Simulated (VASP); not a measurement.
# KYSe2 (P1) in VASP: single point with PBE

Aim: the single point of KYSe2 with PBE.

Program: VASP 6.6.1. These are calculated values, not measurements. Logs are shortened: lines on timing, memory, paths and dates and some standing lists are left out, and cuts for length are marked.

## (1) The cell of the first run

The typed cell holds 16 atoms: a = 8.699 Å, b = 8.699 Å, c = 5.909 Å, α = 90.00°, β = 90.00°, γ = 90.00°.

## (2) Single point, PBE

Contents of INCAR:

```
PREC     = Accurate       # precision mode
ENCUT    = 520            # plane-wave cutoff, eV
EDIFF    = 1E-6           # SCF threshold, eV
ISMEAR   = -1             # smearing method
SIGMA    = 0.02           # smearing width, eV
LREAL    = Auto         
LASPH    = True           # aspherical terms in the spheres
NELM     = 80             # most SCF steps
ALGO     = Normal         # electronic algorithm
ISIF     = 2              # what is computed and relaxed
LWAVE    = False          # write WAVECAR
LCHARG   = False          # write CHGCAR
GGA      = PE             # functional
NBANDS   = 78             # bands
```

Contents of KPOINTS:

```
regular mesh
0
Gamma
  2 2 2
```

Contents of POSCAR:

```
KYSe2
1.0
    8.6991740000      0.0000000000      0.0000000000
    0.0000000000      8.6991740000      0.0000000000
    0.0000000000      0.0000000000      5.9088140000
K Se Y
4 8 4
Direct
    0.0055100634     -0.0017810886     -0.0071384884
   -0.0104512222      0.5044435253      0.0047615308
    0.4969724712     -0.0072125239      0.0034282683
    0.5000738001      0.5062431215      0.0050617603
   -0.0063586497     -0.0059002154      0.4935134191
    0.2540403261      0.2553052738      0.0149205915
    0.0038411693      0.5060245950      0.4980305692
    0.2516221655      0.7503452627      0.0025700589
    0.5074973785     -0.0009560678      0.4993064598
    0.7536346554      0.2498393526      0.0019337214
    0.5022683763      0.4977809387      0.5085360616
    0.7478882478      0.7522168197     -0.0058719059
    0.2470578241      0.2551481325      0.4977218779
    0.2434195476      0.7477263933      0.4898692022
    0.7491336534      0.2476908727      0.4990531095
    0.7545952064      0.7488913315      0.5006712007
```

Potentials or basis: VASP PAW PBE potentials, release 64 (K_sv, Se, Y_sv).

Started as:

```sh
cat potpaw_PBE.64/K_sv/POTCAR potpaw_PBE.64/Se/POTCAR potpaw_PBE.64/Y_sv/POTCAR > POTCAR
mpirun -np 1 vasp_std > vasp.out
```

OUTCAR:

```text
PREC = Accurate
   ENCUT = 520
   EDIFF = 1E-6
   ISMEAR = -1
   LREAL = Auto
   LASPH = True
   NELM = 80
   ISIF = 2
   GGA = PE

 ion  position               nearest neighbor table
   1  0.006  0.998  0.993-   5 2.95   5 2.96   8 3.04  10 3.10  12 3.10   6 3.11
   2  0.990  0.504  0.005-   7 2.92   7 3.00  12 3.01  10 3.02   8 3.13   6 3.16
   3  0.497  0.993  0.003-   9 2.93   9 2.98   8 3.00  12 3.02   6 3.11  10 3.16
   4  0.500  0.506  0.005-  11 2.93  11 2.98   8 3.03  12 3.04   6 3.06  10 3.14
   5  0.994  0.994  0.494-   1 2.95   1 2.96  16 2.98  14 3.05  15 3.06  13 3.17
   6  0.254  0.255  0.015-  13 2.85  13 3.06   4 3.06   3 3.11   1 3.11   2 3.16
   7  0.004  0.506  0.498-   2 2.92  14 2.96   2 3.00  16 3.03  13 3.04  15 3.16
   8  0.252  0.750  0.003-  14 2.88   3 3.00   4 3.03  14 3.03   1 3.04   2 3.13
   9  0.507  0.999  0.499-   3 2.93   3 2.98  15 3.02  16 3.06  14 3.17  13 3.18
  10  0.754  0.250  0.002-  15 2.94  15 2.97   2 3.02   1 3.10   4 3.14   3 3.16
  11  0.502  0.498  0.509-   4 2.93   4 2.98  15 3.06  13 3.06  16 3.10  14 3.13
  12  0.748  0.752  0.994-  16 2.92  16 2.99   2 3.01   3 3.02   4 3.04   1 3.10
  13  0.247  0.255  0.498-   6 2.85   7 3.04   6 3.06  11 3.06   5 3.17   9 3.18  14 4.29  15 4.33

  14  0.243  0.748  0.490-   8 2.88   7 2.96   8 3.03   5 3.05  11 3.13   9 3.17  16 4.25  13 4.29

  15  0.749  0.248  0.499-  10 2.94  10 2.97   9 3.02  11 3.06   5 3.06   7 3.16  13 4.33  16 4.34

  16  0.755  0.749  0.501-  12 2.92   5 2.98  12 2.99   7 3.03   9 3.06  11 3.10  14 4.25  15 4.34

  LATTYP: Found a simple tetragonal cell.
 ALAT       =     8.6991740000
 C/A-ratio  =     0.6792385116

  Lattice vectors:

 A1 = (   8.6991740000,   0.0000000000,   0.0000000000)
 A2 = (   0.0000000000,   8.6991740000,   0.0000000000)
 A3 = (   0.0000000000,   0.0000000000,   5.9088140000)

Analysis of symmetry for initial positions (statically):
=====================================================================
 Subroutine PRICEL returns:
 Original cell was already a primitive cell.

 Routine SETGRP: Setting up the symmetry group for a
 simple tetragonal supercell.

 Subroutine GETGRP returns: Found  1 space group operations
 (whereof  1 operations were pure point group operations)
 out of a pool of 16 trial point group operations.

The static configuration has the point symmetry C_1 .

Analysis of symmetry for dynamics (positions and initial velocities):
=====================================================================
 Subroutine PRICEL returns:
 Original cell was already a primitive cell.

 Routine SETGRP: Setting up the symmetry group for a
 simple tetragonal supercell.

[... 122 lines left out ...]
   ISYM   =      2    0-nonsym 1-usesym 2-fastsym
   POTIM  = 0.5000    time-step for ionic-motion
   TEBEG  =    0.0;   TEEND  =   0.0 temperature during run
   PSTRESS=    0.0 pullay stress
   NELECT =     128.0000    total number of electrons
   NUPDOWN=      -1.0000    fix difference up-down
   EMIN   =  10.00;   EMAX   =-10.00  energy-range for DOS
   EFERMI =   0.00;   METHOD = LEGACY
   ISMEAR =    -1;   SIGMA  =   0.02  broadening in eV -4-tet -1-fermi 0-gaus
   EFERMI_NEDOS =   21; number of points for ismear=-14 and -15
   IALGO  =     38    algorithm
   IMIX   =      4    mixing-type and parameters
     AMIX     =   0.40;   BMIX     =  1.00
     AMIX_MAG =   1.60;   BMIX_MAG =  1.00
  volume/ion in A,a.u.               =      27.95       188.60
  Fermi-wavevector in a.u.,A,eV,Ry     =   1.078929  2.038879 15.838364  1.164087
  Thomas-Fermi vector in A             =   2.214880
   LORBIT       =      0    0 simple, 1 ext, 2 COOP (PROOUT), +10 PAW based schemes
   GGA     = PE    functional components
   LHFCALC =     F    Hartree Fock is set to
   AEXX    =    0.0000 exact exchange contribution
   IVDW    =     0    specifies the selected vdW correction
   LEPSILON=     F    determine dielectric tensor
   LRPA    =     F    only Hartree local field effects (RPA)
 non-spin polarized calculation
  energy-cutoff  :      520.00
  volume of cell :      447.15
 maximum number of plane-waves:     12104
 NGX is ok and might be reduce to    70
   NGX = 33   NGY = 33   NGZ = 21

 number of electron     128.0000000 magnetization

 Free energy of the ion-electron system (eV)
  ---------------------------------------------------
  ext. energy  EPLUGINS =         0.00000000
  ---------------------------------------------------
  free energy    TOTEN  =       -80.55620763 eV

  energy without entropy =      -80.55469525  energy(sigma->0) =      -80.55545144

 E-fermi :   2.2101     XC(G=0):  -8.9929

 val. band max:        2.1277707717   @ k =   0.0000   0.0000   0.0000
 cond. band min:       2.2798079846   @ k =   0.0000   0.0000   0.0000
 fundamental gap:      0.1520372129
 Fermi energy:         2.2101228523

 k-point     1 :       0.0000    0.0000    0.0000
  band No.  band energies     occupation
      1     -41.6249      2.00000
      2     -41.5428      2.00000
      3     -41.5158      2.00000
      4     -41.4358      2.00000
      5     -26.3224      2.00000
      6     -26.3141      2.00000
[... 621 lines left out ...]
     75       4.9423      0.00000
     76       4.9682      0.00000
 [bands above 76 left out]

------------------------ aborting loop because EDIFF is reached ----------------------------------------

  FORCE on cell =-STRESS in cart. coord.  units (eV):
  Direction    XX          YY          ZZ          XY          YZ          ZX
  --------------------------------------------------------------------------------------
  -------------------------------------------------------------------------------------
  Total       -0.1806841     -0.1279688      1.3707524      0.0975973     -0.0053980      0.0595304
  in kB       -0.6474021     -0.4585202      4.9114898      0.3496972     -0.0193413      0.2133010
  external PRESSURE =       1.2685225 kB  Pullay stress =       0.0000000 kB

 VOLUME and BASIS-vectors are now :
 -----------------------------------------------------------------------------
  energy-cutoff  :      520.00
  volume of cell :      447.15
      direct lattice vectors                 reciprocal lattice vectors
     8.699174000  0.000000000  0.000000000     0.114953443  0.000000000  0.000000000
     0.000000000  8.699174000  0.000000000     0.000000000  0.114953443  0.000000000
     0.000000000  0.000000000  5.908814000     0.000000000  0.000000000  0.169238700

 POSITION                                       TOTAL-FORCE (eV/Angst)
 -----------------------------------------------------------------------------------
      0.04793      8.68368      5.86663        -0.081390      0.138120      0.050878
      8.60826      4.38824      0.02813         0.296912     -0.108513     -0.262668
      4.32325      8.63643      0.02026         0.080459      0.325329     -0.168531
      4.35023      4.40390      0.02991         0.091283     -0.183052      0.071706
      8.64386      8.64785      2.91608         0.190028      0.084543      0.050672
      2.20994      2.22094      0.08816        -0.165162     -0.071332      0.025194
[... 8 lines left out ...]
      6.51684      2.15471      2.94881        -0.305399     -0.161830     -0.026864
      6.56436      6.51474      2.95837        -0.206660      0.150851      0.060544
 -----------------------------------------------------------------------------------
    total drift:                               -0.006056      0.015995      0.004535

  FREE ENERGIE OF THE ION-ELECTRON SYSTEM (eV)
  ---------------------------------------------------
  free  energy   TOTEN  =       -80.5562076305 eV

  energy  without entropy=      -80.5546952531  energy(sigma->0) =      -80.55545144
```

OSZICAR:

```text
N       E                     dE             d eps       ncg     rms          rms(c)
[... 11 lines left out ...]
DAV:  12    -0.805577543146E+02    0.84372E-02   -0.56431E-02  1522   0.571E-01    0.953E-01
DAV:  13    -0.805563804347E+02    0.13739E-02   -0.67506E-03  1512   0.283E-01    0.364E-01
DAV:  14    -0.805563524987E+02    0.27936E-04   -0.87272E-04  1914   0.736E-02    0.196E-01
DAV:  15    -0.805563482493E+02    0.42494E-05   -0.86346E-05  1632   0.252E-02    0.109E-01
DAV:  16    -0.805562189752E+02    0.12927E-03   -0.24195E-04  1578   0.496E-02    0.429E-02
DAV:  17    -0.805562061773E+02    0.12798E-04   -0.10778E-04  1552   0.232E-02    0.164E-02
DAV:  18    -0.805562073627E+02   -0.11854E-05   -0.92683E-06  1530   0.742E-03    0.120E-02
DAV:  19    -0.805562076305E+02   -0.26777E-06   -0.42177E-07   912   0.213E-03
   1 F= -.80556208E+02 E0= -.80555451E+02  d E =-.151238E-02
```

Wall time 18 min (1 thread of Intel Xeon 8259CL, shared host); peak memory 0.64 GiB.

Results:

| Item | Value |
| --- | --- |
| Free energy | -80.5562 eV |
| Pressure | 0.1 GPa |
| Largest force | 0.411 eV/Å |
| Band gap on the k mesh | 0.15 eV |

Forces on the atoms (eV/Å):
```
K   -0.081  0.138  0.051
K    0.297 -0.109 -0.263
K    0.080  0.325 -0.169
K    0.091 -0.183  0.072
Se   0.190  0.085  0.051
Se  -0.165 -0.071  0.025
Se   0.071 -0.140  0.262
Se  -0.142 -0.090  0.095
Se  -0.094  0.105  0.157
Se  -0.088 -0.049  0.013
Se  -0.087 -0.079 -0.163
Se   0.077  0.045  0.016
Y    0.227  0.000 -0.144
Y    0.136  0.034 -0.038
Y   -0.305 -0.162 -0.027
Y   -0.207  0.151  0.061
```

Caveat: the k points lie up to 0.53 Å⁻¹ apart; the atoms stand as in a frame of molecular dynamics. A k mesh can miss the band edges.
